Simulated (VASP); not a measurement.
# Cs (C2/m) in VASP: single point with r2SCAN

Aim: the single point of Cs with r2SCAN.

Everything below comes from runs of VASP 6.6.1. Logs are shortened: lines on timing, memory, paths and dates and some standing lists are left out, and cuts for length are marked.

## Step 1: The cell of the first run

The typed cell holds 1 atom: a = 3.740 Å, b = 3.740 Å, c = 3.505 Å, α = 89.99°, β = 89.99°, γ = 120.03°.

This isn't the form of Cs at room conditions, which is bcc.

## Step 2: Single point, r2SCAN

File POSCAR:

```
Cs
1.0
    1.8107834398     -3.2395968545      0.4631216696
    1.8107834398      3.2395968545      0.4631216696
   -0.8673319675      0.0000000000      3.3960572016
Cs
1
Direct
    0.0000000000      0.0000000000      0.5000000000
```

File INCAR.step1:

```
  PREC = Accurate
  ENCUT = 520
  ISMEAR = -1
  SIGMA = 0.05
  LREAL = F
  LASPH = T
  NELM = 60
  NBANDS = 10
  GGA = PE
  ALGO = Normal
  EDIFF = 1E-4
  LWAVE = T
  LCHARG = F
```

File INCAR.step2:

```
  PREC = Accurate
  ENCUT = 520
  EDIFF = 1E-7
  ISMEAR = -1
  SIGMA = 0.05
  LREAL = F
  LASPH = T
  NELM = 60
  ALGO = Normal
  ISIF = 2
  LWAVE = F
  LCHARG = F
  METAGGA = R2SCAN
  LMIXTAU = T
  NBANDS = 10
  ISTART = 1
```

File KPOINTS:

```
Automatic mesh
0
Gamma
  6 6 6
```

Potentials or basis: VASP PAW PBE potentials, release 64 (Cs_sv).

Launch:

```sh
cat potpaw_PBE.64/Cs_sv/POTCAR > POTCAR
cp INCAR.step1 INCAR
mpirun -np 1 vasp_std > vasp.out
cp INCAR.step2 INCAR
mpirun -np 1 vasp_std > vasp.out
```

OUTCAR:

```text
PREC = Accurate
   ENCUT = 520
   EDIFF = 1E-7
   ISMEAR = -1
   LREAL = F
   LASPH = T
   NELM = 60
   ISIF = 2
   METAGGA = R2SCAN
   ISTART = 1

 ion  position               nearest neighbor table
   1  0.000  0.000  0.500-

  LATTYP: Found a base centered monoclinic cell.
 ALAT       =     3.7381376897
 B/A-ratio  =     1.7332678052
 C/A-ratio  =     0.9376496174
 COS(beta)  =    -0.0003415124

  Lattice vectors:

 A1 = (  -1.8107834398,   3.2395968545,  -0.4631216696)
 A2 = (  -1.8107834398,  -3.2395968545,  -0.4631216696)
 A3 = (  -0.8673319675,   0.0000000000,   3.3960572016)

Analysis of symmetry for initial positions (statically):
=====================================================================
 Subroutine PRICEL returns:
 Original cell was already a primitive cell.

 Routine SETGRP: Setting up the symmetry group for a
 base centered monoclinic supercell.

 Subroutine GETGRP returns: Found  4 space group operations
 (whereof  4 operations were pure point group operations)
 out of a pool of  4 trial point group operations.

The static configuration has the point symmetry C_2h.

Analysis of symmetry for dynamics (positions and initial velocities):
=====================================================================
 Subroutine PRICEL returns:
 Original cell was already a primitive cell.

 Routine SETGRP: Setting up the symmetry group for a
 base centered monoclinic supercell.

 Subroutine GETGRP returns: Found  4 space group operations
 (whereof  4 operations were pure point group operations)
 out of a pool of  4 trial point group operations.

The dynamic configuration has the point symmetry C_2h.

 Subroutine INISYM returns: Found  4 space group operations
 (whereof  4 operations are pure point group operations),
 and found     1 'primitive' translations

----------------------------------------------------------------------------------------

                                     Primitive cell

  volume of cell :      42.4465

  direct lattice vectors                    reciprocal lattice vectors
     1.810783440 -3.239596854  0.463121670     0.259193349 -0.154340192  0.066196375
     1.810783440  3.239596854  0.463121670     0.259193349  0.154340192  0.066196375
    -0.867331967  0.000000000  3.396057202    -0.070692600  0.000000000  0.276404664

  length of vectors
     3.740107769  3.740107769  3.505063374     0.308843078  0.308843078  0.285301563

  position of ions in fractional coordinates (direct lattice)
     0.000000000  0.000000000  0.500000000

  ion indices of the primitive-cell ions
   primitive index   ion index
                 1           1

----------------------------------------------------------------------------------------

 KPOINTS: Automatic mesh

Automatic generation of k-mesh.
 Grid dimensions read from file:
 generate k-points for:    6    6    6

 Generating k-lattice:

  Cartesian coordinates                     Fractional coordinates (reciprocal lattice)
     0.043198892 -0.025723365  0.011032729     0.166666667  0.000000000  0.000000000
     0.043198892  0.025723365  0.011032729     0.000000000  0.166666667  0.000000000
    -0.011782100  0.000000000  0.046067444     0.000000000  0.000000000  0.166666667

  Length of vectors
     0.051473846  0.051473846  0.047550260

  Shift w.r.t. Gamma in fractional coordinates (k-lattice)
     0.000000000  0.000000000  0.000000000

 Subroutine IBZKPT returns following result:
 ===========================================

 Found     68 irreducible k-points:

 Following reciprocal coordinates:
            Coordinates               Weight
  0.000000  0.000000  0.000000      1.000000
  0.166667  0.000000 -0.000000      4.000000
  0.333333  0.000000 -0.000000      4.000000
  0.500000  0.000000  0.000000      2.000000
  0.166667  0.166667 -0.000000      2.000000
  0.333333  0.166667 -0.000000      4.000000
[... 16 lines left out ...]
 -0.333333  0.166667  0.166667      4.000000
 -0.166667  0.166667  0.166667      4.000000
 [... further k-points ...]
   k-points           NKPTS =     68   k-points in BZ     NKDIM =     68   number of bands    NBANDS=     10
   number of dos      NEDOS =    301   number of ions     NIONS =      1
   total plane-waves  NPLWV =  21952
   dimension x,y,z NGX =    28 NGY =   28 NGZ =   28
   dimension x,y,z NGXF=    56 NGYF=   56 NGZF=   56
   ions per type =               1
   NGX,Y,Z   is equivalent  to a cutoff of  12.45, 12.45, 13.28 a.u.
   NGXF,Y,Z  is equivalent  to a cutoff of  24.89, 24.89, 26.56 a.u.
 SYSTEM =  unknown system
   PREC   = accura    normal or accurate (medium, high low for compatibility)
   ISTART =      1    job   : 0-new  1-cont  2-samecut
   ICHARG =      0    charge: 1-file 2-atom 10-const
   ISPIN  =      1    spin polarized calculation?
   LNONCOLLINEAR =      F non collinear calculations
   LSORBIT =      F    spin-orbit coupling
   LASPH  =      T    aspherical Exc in radial PAW
   ENCUT  =  520.0 eV  38.22 Ry    6.18 a.u.   6.95  6.95  6.52*2*pi/ulx,y,z
   NELM   =     60;   NELMIN=  2; NELMDL=  0     # of ELM steps
   EDIFF  = 0.1E-06   stopping-criterion for ELM
   LREAL  =      F    real-space projection
   EDIFFG = 0.1E-05   stopping-criterion for IOM
   NSW    =      0    number of steps for IOM
   IBRION =     -1    ionic relax: 0-MD 1-quasi-New 2-CG
   NFREE  =      0    steps in history (QN), initial steepest desc. (CG)
   ISIF   =      2    stress and relaxation
   ISYM   =      2    0-nonsym 1-usesym 2-fastsym
   POTIM  = 0.5000    time-step for ionic-motion
   TEBEG  =    0.0;   TEEND  =   0.0 temperature during run
   PSTRESS=    0.0 pullay stress
   NELECT =       9.0000    total number of electrons
   NUPDOWN=      -1.0000    fix difference up-down
   EMIN   =  10.00;   EMAX   =-10.00  energy-range for DOS
   EFERMI =   0.00;   METHOD = LEGACY
   ISMEAR =    -1;   SIGMA  =   0.05  broadening in eV -4-tet -1-fermi 0-gaus
   EFERMI_NEDOS =   21; number of points for ismear=-14 and -15
   IALGO  =     38    algorithm
   IMIX   =      4    mixing-type and parameters
     AMIX     =   0.40;   BMIX     =  1.00
     AMIX_MAG =   1.60;   BMIX_MAG =  1.00
  volume/ion in A,a.u.               =      42.45       286.44
  Fermi-wavevector in a.u.,A,eV,Ry     =   0.976206  1.844763 12.966064  0.952979
  Thomas-Fermi vector in A             =   2.106807
   LORBIT       =      0    0 simple, 1 ext, 2 COOP (PROOUT), +10 PAW based schemes
   METAGGA = R2SCAN    functional components
   LHFCALC =     F    Hartree Fock is set to
   AEXX    =    0.0000 exact exchange contribution
   IVDW    =     0    specifies the selected vdW correction
   LEPSILON=     F    determine dielectric tensor
   LRPA    =     F    only Hartree local field effects (RPA)
 non-spin polarized calculation
  energy-cutoff  :      520.00
  volume of cell :       42.45
 maximum number of plane-waves:      1156
   NGX = 13   NGY = 13   NGZ = 13

 number of electron       9.0000001 magnetization

 Free energy of the ion-electron system (eV)
  ---------------------------------------------------
  ext. energy  EPLUGINS =         0.00000000
  ---------------------------------------------------
  free energy    TOTEN  =       -24.19298644 eV

  energy without entropy =      -24.18677285  energy(sigma->0) =      -24.18987965

 E-fermi :   4.4592     XC(G=0):  -9.1117

 val. band max:        4.3511856154   @ k =  -0.3333  -0.0000   0.3333
 cond. band min:       4.5643421538   @ k =  -0.3333  -0.0000   0.1667
 fundamental gap:      0.2131565384
 Fermi energy:         4.4592148491

 k-point     1 :       0.0000    0.0000    0.0000
  band No.  band energies     occupation
      1     -20.7748      2.00000
      2      -5.9133      2.00000
      3      -5.9110      2.00000
      4      -5.7642      2.00000
      5       2.9014      2.00000
      6       5.4246      0.00000
      7       7.6241      0.00000
      8       7.6360      0.00000
      9      11.7895      0.00000
     10      13.4500      0.00000

 k-point     2 :       0.1667    0.0000   -0.0000
  band No.  band energies     occupation
      1     -20.6776      2.00000
      2      -6.6397      2.00000
      3      -6.0666      2.00000
      4      -5.6814      2.00000
      5       3.6937      2.00000
      6       5.8135      0.00000
      7       6.7619      0.00000
      8       8.5072      0.00000
      9      11.6097      0.00000
     10      13.1538      0.00000

 k-point     3 :       0.3333    0.0000   -0.0000
  band No.  band energies     occupation
      1     -20.4720      2.00000
      2      -7.8376      2.00000
      3      -6.3514      2.00000
      4      -5.5084      2.00000
      5       4.2372      1.97667
      6       5.8125      0.00000
      7       7.9864      0.00000
      8       9.8301      0.00000
      9      10.8787      0.00000
     10      12.6589      0.00000

 k-point     4 :       0.5000    0.0000    0.0000
  band No.  band energies     occupation
      1     -20.3629      2.00000
      2      -8.3596      2.00000
      3      -6.4839      2.00000
      4      -5.4179      2.00000
      5       3.9607      1.99991
      6       6.5965      0.00000
      7       8.2399      0.00000
      8       9.1759      0.00000
      9      12.4455      0.00000
     10      13.5414      0.00000
[... 222 lines left out ...]
 k-point    22 :       0.5000    0.1667    0.1667
  band No.  band energies     occupation
      1     -20.2812      2.00000
      2      -7.9791      2.00000
      3      -6.7997      2.00000
      4      -6.1174      2.00000
      5       5.3038      0.00000
      6       6.0010      0.00000
      7       8.1618      0.00000
      8       9.3120      0.00000
      9       9.7074      0.00000
     10      13.6645      0.00000

 k-point    23 :      -0.3333    0.1667    0.1667
  band No.  band energies     occupation
      1     -20.4405      2.00000
      2      -7.3403      2.00000
      3      -6.3690      2.00000
      4      -6.2897      2.00000
      5       5.1600      0.00000
      6       6.1135      0.00000
      7       7.4326      0.00000
      8       8.9128      0.00000
      9      10.4260      0.00000
     10      11.2037      0.00000

 k-point    24 :      -0.1667    0.1667    0.1667
  band No.  band energies     occupation
      1     -20.5909      2.00000
      2      -6.5861      2.00000
      3      -6.4266      2.00000
      4      -5.9925      2.00000
      5       4.3085      1.90639
      6       6.5224      0.00000
      7       7.1716      0.00000
      8       8.7056      0.00000
      9      10.2212      0.00000
     10      11.5599      0.00000

 [... further k-points ...]
[... 5 lines left out ...]
  --------------------------------------------------------------------------------------
  -------------------------------------------------------------------------------------
  Total        1.3763250      1.3709285      1.3909771      0.0000000      0.0000000     -0.0047703
  in kB       51.9504681     51.7467724     52.5035232      0.0000000      0.0000000     -0.1800581
  external PRESSURE =      52.0669212 kB  Pullay stress =       0.0000000 kB

 VOLUME and BASIS-vectors are now :
 -----------------------------------------------------------------------------
  energy-cutoff  :      520.00
  volume of cell :       42.45
      direct lattice vectors                 reciprocal lattice vectors
     1.810783440 -3.239596854  0.463121670     0.259193349 -0.154340192  0.066196375
     1.810783440  3.239596854  0.463121670     0.259193349  0.154340192  0.066196375
    -0.867331967  0.000000000  3.396057202    -0.070692600  0.000000000  0.276404664

 POSITION                                       TOTAL-FORCE (eV/Angst)
 -----------------------------------------------------------------------------------
     -0.43367      0.00000      1.69803         0.000000      0.000000      0.000000
 -----------------------------------------------------------------------------------
    total drift:                                0.000000      0.000000     -0.000000

  FREE ENERGIE OF THE ION-ELECTRON SYSTEM (eV)
  ---------------------------------------------------
  free  energy   TOTEN  =       -24.1929864406 eV

  energy  without entropy=      -24.1867728545  energy(sigma->0) =      -24.18987965
```

Wall time 89 s (1 thread of AMD EPYC 7R13 (Zen 3), shared host); peak memory 0.14 GiB.

Results:

```
Free energy            : -24.1930 eV
Pressure               : 5.2 GPa
Band gap on the k mesh : zero (an odd number of electrons rules out a gap without spin polarisation)
```

Caveat: the cell stands under pressure; the PAW data sets were made with another functional, which shifts forces and pressure a little; spin-orbit coupling is left out, which moves the levels of the heavy elements.

The gap in the log of VASP goes by the Fermi energy; the results here count the filled bands.